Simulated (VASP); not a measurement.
# FeO2 (P6/mmm) in VASP: notebook

Runs on FeO2. Level: PBE. Tasks: single point.

Everything below comes from runs of VASP 6.6.1. Logs are shortened: lines on timing, memory, paths and dates and some standing lists are left out, and cuts for length are marked.

## Step 1: The cell of the first run

It takes space group P6/mmm (No. 191, hexagonal). Conventional cell: a = 3.500 Å, b = 3.500 Å, c = 2.609 Å, α = 90.00°, β = 90.00°, γ = 120.00°. Fe (site symmetry 6/mmm) has 12 O at 2.41 Å and 2 Fe at 2.61 Å within 3.2 Å. Within 2.7 Å of O (site symmetry -6m2) lie 5 O at 2.02 to 2.61 Å and 6 Fe at 2.41 Å.

## Step 2: Single point, PBE, collinear spin, ferromagnetic start

Input file INCAR:

```
SYSTEM = FeO2
PREC     = Accurate       ! precision mode
ENCUT    = 520            ! plane-wave cutoff, eV
EDIFF    = 1E-7           ! SCF threshold, eV
ISMEAR   = 0              ! smearing method
SIGMA    = 0.1            ! smearing width, eV
LREAL    = .False.        ! projectors in reciprocal space
LASPH    = .True.         ! aspherical terms in the spheres
NELM     = 150            ! most SCF steps
ALGO     = Normal         ! electronic algorithm
ISIF     = 2              ! what is computed and relaxed
LWAVE    = .False.        ! write WAVECAR
LCHARG   = .False.        ! write CHGCAR
ISPIN    = 2              ! spin polarisation
MAGMOM   = 3.89 0 0       ! initial moments
LORBIT   = 11             ! projections on sites
LMAXMIX  = 4              ! l up to which the mixer works
GGA      = PE             ! functional
NBANDS   = 21             ! bands
```

Input file KPOINTS:

```
regular mesh
0
Gamma
  6 6 8
  0 0 0
```

Input file POSCAR:

```
FeO2
1.0
    3.5004611684      0.0000000000      0.0000000000
   -1.7502305842      3.0314882968      0.0000000000
    0.0000000000      0.0000000000      2.6086077650
Fe O
1 2
Direct
    0.0000000000      0.0000000000      0.0000000000
    0.3333333333      0.6666666667      0.5000000000
    0.6666666667      0.3333333333      0.5000000000
```

Potentials or basis: VASP PAW PBE potentials, release 64 (Fe, O).

Run with:

```console
cat potpaw_PBE.64/Fe/POTCAR potpaw_PBE.64/O/POTCAR > POTCAR
mpirun -np 1 vasp_std > vasp.out
```

OUTCAR:

```text
SYSTEM = FeO2
   PREC = Accurate
   ENCUT = 520
   EDIFF = 1E-7
   ISMEAR = 0
   LREAL = .False.
   LASPH = .True.
   NELM = 150
   ISIF = 2
   ISPIN = 2
   LORBIT = 11
   GGA = PE

 ion  position               nearest neighbor table
   1  0.000  0.000  0.000-   2 2.41   3 2.41   2 2.41   3 2.41   3 2.41   3 2.41   2 2.41   2 2.41
                             3 2.41   3 2.41   2 2.41   2 2.41
   2  0.333  0.667  0.500-   1 2.41   1 2.41   1 2.41   1 2.41   1 2.41   1 2.41
   3  0.667  0.333  0.500-   1 2.41   1 2.41   1 2.41   1 2.41   1 2.41   1 2.41

  LATTYP: Found a hexagonal cell.
 ALAT       =     3.5004611684
 C/A-ratio  =     0.7452183125

  Lattice vectors:

 A1 = (   3.5004611684,   0.0000000000,   0.0000000000)
 A2 = (  -1.7502305842,   3.0314882968,   0.0000000000)
 A3 = (   0.0000000000,   0.0000000000,   2.6086077650)

Analysis of symmetry for initial positions (statically):
=====================================================================
 Subroutine PRICEL returns:
 Original cell was already a primitive cell.

 Routine SETGRP: Setting up the symmetry group for a
 hexagonal supercell.

 Subroutine GETGRP returns: Found 24 space group operations
 (whereof 24 operations were pure point group operations)
 out of a pool of 24 trial point group operations.

The static configuration has the point symmetry D_6h.

Analysis of symmetry for dynamics (positions and initial velocities):
=====================================================================
 Subroutine PRICEL returns:
 Original cell was already a primitive cell.

 Routine SETGRP: Setting up the symmetry group for a
 hexagonal supercell.

 Subroutine GETGRP returns: Found 24 space group operations
 (whereof 24 operations were pure point group operations)
 out of a pool of 24 trial point group operations.

The dynamic configuration has the point symmetry D_6h.

Analysis of structural, dynamic, and magnetic symmetry:
=====================================================================
 Subroutine PRICEL returns:
 Original cell was already a primitive cell.

 Routine SETGRP: Setting up the symmetry group for a
 hexagonal supercell.

 Subroutine GETGRP returns: Found 24 space group operations
 (whereof 24 operations were pure point group operations)
 out of a pool of 24 trial point group operations.

The overall configuration has the point symmetry D_6h.

 Subroutine INISYM returns: Found 24 space group operations
 (whereof 24 operations are pure point group operations),
 and found     1 'primitive' translations

----------------------------------------------------------------------------------------

                                     Primitive cell

  volume of cell :      27.6815

  direct lattice vectors                    reciprocal lattice vectors
     3.500461168  0.000000000  0.000000000     0.285676644  0.164935487  0.000000000
    -1.750230584  3.031488297  0.000000000     0.000000000  0.329870975  0.000000000
     0.000000000  0.000000000  2.608607765     0.000000000  0.000000000  0.383346248

  length of vectors
     3.500461168  3.500461168  2.608607765     0.329870975  0.329870975  0.383346248

  position of ions in fractional coordinates (direct lattice)
     0.000000000  0.000000000  0.000000000
     0.333333333  0.666666667  0.500000000
     0.666666667  0.333333333  0.500000000

  ion indices of the primitive-cell ions
   primitive index   ion index
                 1           1
                 2           2
                 3           3

----------------------------------------------------------------------------------------

 KPOINTS: regular mesh

Automatic generation of k-mesh.
 Grid dimensions read from file:
 generate k-points for:    6    6    8

 Generating k-lattice:

  Cartesian coordinates                     Fractional coordinates (reciprocal lattice)
     0.047612774  0.027489248  0.000000000     0.166666667  0.000000000  0.000000000
     0.000000000  0.054978496  0.000000000     0.000000000  0.166666667  0.000000000
     0.000000000  0.000000000  0.047918281     0.000000000  0.000000000  0.125000000

  Length of vectors
     0.054978496  0.054978496  0.047918281

  Shift w.r.t. Gamma in fractional coordinates (k-lattice)
     0.000000000  0.000000000  0.000000000

 Subroutine IBZKPT returns following result:
 ===========================================

 Found     35 irreducible k-points:

 Following reciprocal coordinates:
            Coordinates               Weight
  0.000000  0.000000  0.000000      1.000000
  0.166667 -0.000000  0.000000      6.000000
  0.333333 -0.000000  0.000000      6.000000
  0.500000 -0.000000  0.000000      3.000000
  0.166667  0.166667  0.000000      6.000000
  0.333333  0.166667  0.000000     12.000000
[... 16 lines left out ...]
  0.166667 -0.000000  0.375000     12.000000
  0.333333 -0.000000  0.375000     12.000000
 [... further k-points ...]
   k-points           NKPTS =     35   k-points in BZ     NKDIM =     35   number of bands    NBANDS=     21
   number of dos      NEDOS =    301   number of ions     NIONS =      3
   total plane-waves  NPLWV =  15680
   dimension x,y,z NGX =    28 NGY =   28 NGZ =   20
   dimension x,y,z NGXF=    56 NGYF=   56 NGZF=   40
   ions per type =               1   2
   NGX,Y,Z   is equivalent  to a cutoff of  13.30, 13.30, 12.75 a.u.
   NGXF,Y,Z  is equivalent  to a cutoff of  26.60, 26.60, 25.49 a.u.
 SYSTEM =  FeO2
   PREC   = accura    normal or accurate (medium, high low for compatibility)
   ISTART =      0    job   : 0-new  1-cont  2-samecut
   ICHARG =      2    charge: 1-file 2-atom 10-const
   ISPIN  =      2    spin polarized calculation?
   LNONCOLLINEAR =      F non collinear calculations
   LSORBIT =      F    spin-orbit coupling
   LASPH  =      T    aspherical Exc in radial PAW
   ENCUT  =  520.0 eV  38.22 Ry    6.18 a.u.   6.51  6.51  4.85*2*pi/ulx,y,z
   NELM   =    150;   NELMIN=  2; NELMDL= -5     # of ELM steps
   EDIFF  = 0.1E-06   stopping-criterion for ELM
   LREAL  =      F    real-space projection
   EDIFFG = 0.1E-05   stopping-criterion for IOM
   NSW    =      0    number of steps for IOM
   IBRION =     -1    ionic relax: 0-MD 1-quasi-New 2-CG
   NFREE  =      0    steps in history (QN), initial steepest desc. (CG)
   ISIF   =      2    stress and relaxation
   ISYM   =      2    0-nonsym 1-usesym 2-fastsym
   POTIM  = 0.5000    time-step for ionic-motion
   TEBEG  =    0.0;   TEEND  =   0.0 temperature during run
   PSTRESS=    0.0 pullay stress
   NELECT =      20.0000    total number of electrons
   NUPDOWN=      -1.0000    fix difference up-down
   EMIN   =  10.00;   EMAX   =-10.00  energy-range for DOS
   EFERMI =   0.00;   METHOD = LEGACY
   ISMEAR =     0;   SIGMA  =   0.10  broadening in eV -4-tet -1-fermi 0-gaus
   EFERMI_NEDOS =   21; number of points for ismear=-14 and -15
   IALGO  =     38    algorithm
   IMIX   =      4    mixing-type and parameters
     AMIX     =   0.40;   BMIX     =  1.00
     AMIX_MAG =   1.60;   BMIX_MAG =  1.00
  volume/ion in A,a.u.               =       9.23        62.27
  Fermi-wavevector in a.u.,A,eV,Ry     =   1.468999  2.776006 29.360804  2.157958
  Thomas-Fermi vector in A             =   2.584429
   LORBIT       =     11    0 simple, 1 ext, 2 COOP (PROOUT), +10 PAW based schemes
   GGA     = PE    functional components
   LHFCALC =     F    Hartree Fock is set to
   AEXX    =    0.0000 exact exchange contribution
   IVDW    =     0    specifies the selected vdW correction
   LEPSILON=     F    determine dielectric tensor
   LRPA    =     F    only Hartree local field effects (RPA)
 spin polarized calculation
 Gauss-broadening in eV      SIGMA  =   0.10
  energy-cutoff  :      520.00
  volume of cell :       27.68
 maximum number of plane-waves:       778
 NGX is ok and might be reduce to    28
   NGX = 13   NGY = 13   NGZ =  9

 number of electron      19.9999999 magnetization       4.0967431

 Free energy of the ion-electron system (eV)
  ---------------------------------------------------
  ext. energy  EPLUGINS =         0.00000000
  ---------------------------------------------------
  free energy    TOTEN  =       -17.00958284 eV

  energy without entropy =      -16.99876451  energy(sigma->0) =      -17.00417368

 E-fermi :   4.6126     XC(G=0): -12.2257

 val. band max:        4.5909552637   @ k =   0.3333  -0.0000   0.5000
 cond. band min:       4.6149292744   @ k =   0.0000   0.0000   0.0000
 fundamental gap:      0.0239740107
 Fermi energy:         4.6125658309

 spin component 1

 k-point     1 :       0.0000    0.0000    0.0000
  band No.  band energies     occupation
      1     -16.0584      1.00000
      2     -10.8449      1.00000
      3      -1.6962      1.00000
      4      -1.6962      1.00000
      5       0.3159      1.00000
      6       1.7414      1.00000
[... 550 lines left out ...]
      5      -0.5176      1.00000
      6       0.0413      1.00000
[... 13 lines left out ...]
     20      26.0445      0.00000
     21      28.7422      0.00000

 [... further k-points ...]

 spin component 2

 k-point     1 :       0.0000    0.0000    0.0000
  band No.  band energies     occupation
      1     -15.7359      1.00000
      2     -10.4487      1.00000
      3      -0.9470      1.00000
      4      -0.9470      1.00000
      5       2.6810      1.00000
      6       2.8958      1.00000
[... 550 lines left out ...]
      5       0.0663      1.00000
      6       1.5110      1.00000
[... 13 lines left out ...]
     20      26.8287      0.00000
     21      29.6771      0.00000

 [... further k-points ...]

------------------------ aborting loop because EDIFF is reached ----------------------------------------

  FORCE on cell =-STRESS in cart. coord.  units (eV):
  Direction    XX          YY          ZZ          XY          YZ          ZX
  --------------------------------------------------------------------------------------
  -------------------------------------------------------------------------------------
  Total       -0.0445110     -0.0445110     -0.0383431      0.0000000      0.0000000      0.0000000
  in kB       -2.5762514     -2.5762514     -2.2192555      0.0000000      0.0000000      0.0000000
  external PRESSURE =      -2.4572527 kB  Pullay stress =       0.0000000 kB

 VOLUME and BASIS-vectors are now :
 -----------------------------------------------------------------------------
  energy-cutoff  :      520.00
  volume of cell :       27.68
      direct lattice vectors                 reciprocal lattice vectors
     3.500461168  0.000000000  0.000000000     0.285676644  0.164935487  0.000000000
    -1.750230584  3.031488297  0.000000000     0.000000000  0.329870975  0.000000000
     0.000000000  0.000000000  2.608607765     0.000000000  0.000000000  0.383346248

 POSITION                                       TOTAL-FORCE (eV/Angst)
 -----------------------------------------------------------------------------------
      0.00000      0.00000      0.00000         0.000000      0.000000      0.000000
     -0.00000      2.02099      1.30430         0.000000      0.000000      0.000000
      1.75023      1.01050      1.30430        -0.000000      0.000000      0.000000
 -----------------------------------------------------------------------------------
    total drift:                               -0.000000      0.000000     -0.000000

  FREE ENERGIE OF THE ION-ELECTRON SYSTEM (eV)
  ---------------------------------------------------
  free  energy   TOTEN  =       -17.0095828415 eV

  energy  without entropy=      -16.9987645094  energy(sigma->0) =      -17.00417368

 total charge

# of ion       s       p       d       tot
------------------------------------------
    1        0.248   0.273   5.948   6.469
    2        1.634   3.176   0.000   4.810
    3        1.634   3.176   0.000   4.810
--------------------------------------------------
tot          3.516   6.625   5.948  16.089

 magnetization (x)

# of ion       s       p       d       tot
------------------------------------------
    1        0.018   0.013   3.571   3.601
    2        0.010   0.187   0.000   0.197
    3        0.010   0.187   0.000   0.197
--------------------------------------------------
tot          0.037   0.388   3.571   3.996
```

It took 67 s on 1 thread of Intel Xeon Platinum 8375C at 2.90GHz (Ice Lake), shared host; peak memory 0.17 GiB.

What came out:

```
Free energy                                           : -17.0096 eV
Pressure                                              : -0.2 GPa
Net moment                                            : 4.10 μB per cell
Site moments                                          : Fe +3.60; O +0.20 μB
Valence electrons inside the program's atomic spheres : Fe 6.47; O 4.81
```

Caveat: a cell with one magnetic atom can't hold antiferromagnetic order, which such compounds often take; semilocal functionals often make such compounds metallic where correlation or magnetic order opens a gap, which also shifts bond lengths.

## Step 3: Single point, PBE, collinear spin, ferromagnetic start

Changes to INCAR since step 2:

```diff
@@ -2,4 +2,4 @@
 PREC     = Accurate       ! precision mode
-ENCUT    = 520            ! plane-wave cutoff, eV
-EDIFF    = 1E-7           ! SCF threshold, eV
+ENCUT    = 600            ! plane-wave cutoff, eV
+EDIFF    = 1E-6           ! SCF threshold, eV
 ISMEAR   = 0              ! smearing method
@@ -8,3 +8,3 @@
 LASPH    = .True.         ! aspherical terms in the spheres
-NELM     = 150            ! most SCF steps
+NELM     = 200            ! most SCF steps
 ALGO     = Normal         ! electronic algorithm
@@ -18,2 +18,3 @@
 GGA      = PE             ! functional
-NBANDS   = 21             ! bands
+NBANDS   = 25             ! bands
+GGA_COMPAT= .False.
```

KPOINTS is that of step 2.

POSCAR is that of step 2.

Potentials or basis: VASP PAW PBE potentials, release 64 (Fe_sv, O).

Run with:

```console
cat potpaw_PBE.64/Fe_sv/POTCAR potpaw_PBE.64/O/POTCAR > POTCAR
mpirun -np 1 vasp_std > vasp.out
```

Wall time 34 s (1 thread of Intel Xeon 6975P-C (Granite Rapids), shared host); peak memory 0.18 GiB.

It converged, with:

- Free energy: -17.1248 eV
- Pressure: -1.4 GPa
- Net moment: 4.09 μB per cell
- Site moments: Fe +3.49; O +0.18 μB
- Valence electrons inside the program's atomic spheres: Fe 13.51; O 4.81

Stress tensor (GPa, compression positive):
```
-1.53  0.00  0.00
 0.00 -1.53  0.00
 0.00  0.00 -1.25
```

Levels at points of the mesh, in eV from the Fermi level:
Spin up:
| k point | band 13 | band 14 | band 15 | band 16 | band 17 | band 18 | band 19 | band 20 |
| --- | --- | --- | --- | --- | --- | --- | --- | --- |
| (0.00, 0.00, 0.00) | -1.91 | -1.91 | -1.39 | -1.39 | 0.02 | 2.29 | 13.29 | 13.29 |
| (0.50, 0.00, 0.00) | -2.90 | -0.87 | -0.73 | -0.65 | 1.19 | 5.67 | 8.91 | 13.14 |
| (0.00, 0.00, 0.50) | -3.51 | -2.15 | -1.62 | 0.82 | 0.82 | 6.59 | 9.84 | 14.14 |
| (0.50, 0.00, 0.50) | -2.36 | -1.93 | -1.30 | 0.04 | 0.94 | 6.90 | 8.15 | 9.95 |
Spin down:
| k point | band 10 | band 11 | band 12 | band 13 | band 14 | band 15 |
| --- | --- | --- | --- | --- | --- | --- |
| (0.00, 0.00, 0.00) | -1.73 | -1.13 | -1.13 | 0.65 | 1.12 | 1.12 |
| (0.50, 0.00, 0.00) | -1.02 | -0.64 | -0.47 | -0.27 | 0.52 | 1.07 |
| (0.00, 0.00, 0.50) | -2.42 | -2.42 | -1.60 | 0.13 | 0.13 | 1.60 |
| (0.50, 0.00, 0.50) | -4.29 | -0.80 | 0.67 | 1.03 | 1.17 | 1.28 |

Caveat: a cell with one magnetic atom can't hold antiferromagnetic order, which such compounds often take; semilocal functionals often make such compounds metallic where correlation or magnetic order opens a gap, which also shifts bond lengths. With open d or f shells a metallic result of PBE can be an artefact of self-interaction; +U or a hybrid may open a gap.
